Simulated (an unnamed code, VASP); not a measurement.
**GaCuC4N4: VASP beside the unnamed code**

File INCAR:

```
SYSTEM = GaCuC4N4
ALGO = Normal
EDIFF = 1E-6
ENCUT = 520
GGA = PE
ISIF = 2
ISMEAR = 0
LASPH = .TRUE.
LCHARG = .TRUE.
LELF = .TRUE.
LREAL = .FALSE.
LVHAR = .TRUE.
LWAVE = .FALSE.
NBANDS = 41
NELM = 100
PREC = Accurate
SIGMA = 0.1
```

File KPOINTS:

```
k-points
0
G
  2 2 2
  0 0 0
```

The input POSCAR:

```
GaCuC4N4
1.0
    5.8639048410      0.0000000000      0.0000000000
    0.0000000000      5.8639048410      0.0000000000
    0.0000000000      0.0000000000      5.8639048410
Ga Cu C N
1 1 4 4
Direct
    0.0000000000      0.0000000000      0.0000000000
    0.5000000000      0.5000000000      0.5000000000
    0.1936930973      0.1936930973      0.1936930973
    0.1936930973      0.8063069027      0.8063069027
    0.8063069027      0.1936930973      0.8063069027
    0.8063069027      0.8063069027      0.1936930973
    0.3081807256      0.3081807256      0.3081807256
    0.3081807256      0.6918192744      0.6918192744
    0.6918192744      0.3081807256      0.6918192744
    0.6918192744      0.6918192744      0.3081807256
```

Input for the unnamed code:

```yaml
crystal:
  lattice:
    - [5.863904841, 0.0, 0.0]
    - [0.0, 5.863904841, 0.0]
    - [0.0, 0.0, 5.863904841]
  atoms:
    - { symbol: Ga, position: [0.0, 0.0, 0.0] }
    - { symbol: Cu, position: [0.5, 0.5, 0.5] }
    - { symbol: C, position: [0.1936930973, 0.1936930973, 0.1936930973] }
    - { symbol: C, position: [0.1936930973, 0.8063069027, 0.8063069027] }
    - { symbol: C, position: [0.8063069027, 0.1936930973, 0.8063069027] }
    - { symbol: C, position: [0.8063069027, 0.8063069027, 0.1936930973] }
    - { symbol: "N", position: [0.3081807256, 0.3081807256, 0.3081807256] }
    - { symbol: "N", position: [0.3081807256, 0.6918192744, 0.6918192744] }
    - { symbol: "N", position: [0.6918192744, 0.3081807256, 0.6918192744] }
    - { symbol: "N", position: [0.6918192744, 0.6918192744, 0.3081807256] }
basis:
  ecutwfc: 420
kpoints:
  mp_grid: { grid: [2, 2, 2] }
hamiltonian:
  xc: pbe
scf:
  occupations: { method: gaussian, width: 0.1 }
  lower_state_search: "off"
output:
  forces: true
  stress: true
  eigenvalues: true
```

Alike in both runs: task single point; functional PBE; k mesh 2 × 2 × 2; occupations gaussian, width 0.1 eV; no spin polarisation.

|  | VASP | unnamed code |
| --- | --- | --- |
| version | VASP 6.6.1 | unnamed code |
| potentials or method | VASP PAW PBE potentials, release 64 (Ga_d, Cu, C, N) | scalar-relativistic, plane waves, PAW |
| plane-wave cutoff (eV) | 520 | 420 |
| valence electrons in the cell | 60 | 68 |

VASP gave:

| Quantity | Value |
| --- | --- |
| gap on the k mesh at the Fermi level (eV) | 3.21 |
| least direct gap on the mesh (eV) | 3.23 |
| pressure (GPa) | 0.4 |
| rms of the force components (eV/Å) | 0.207 |

**Question.** What did the unnamed code give for the same quantities?

**Answer.** gap on the k mesh at the Fermi level (eV): 3.20; least direct gap on the mesh (eV): 3.22; pressure (GPa): 0.0; rms of the force components (eV/Å): 0.007.

Atom by atom the forces differ by 0.210 eV/Å (rms over components). One of these differences is far larger than is usual between the two programs; its cause wasn't traced. VASP's potentials hold 60 valence electrons a cell and the unnamed code's 68, so a difference there can come from the potentials and not from the codes.

The k mesh is coarse, so the values compare programs but aren't converged. Noted on VASP's run: the standard files for N, O and F lose accuracy on very short bonds.

Cost of the runs:

|  | VASP | unnamed code |
| --- | --- | --- |
| wall time | not given | 1.2 s |
| run on | 1 core | 1 thread |
| processor | virtual AMD Turin | AMD EPYC 9R45 (Zen 5) |
| launch command | `mpirun -np 1 vasp_std > vasp.out` | `dft run input.yaml --threads 1 --pin off --max-ram 2560MiB --backend cpu --events-out ev --progress --plain --runs-dir out` |

Each time is that of a single run on a shared host, so it is rough. A run may also have computed things that aren't shown. The unnamed code was a development build.
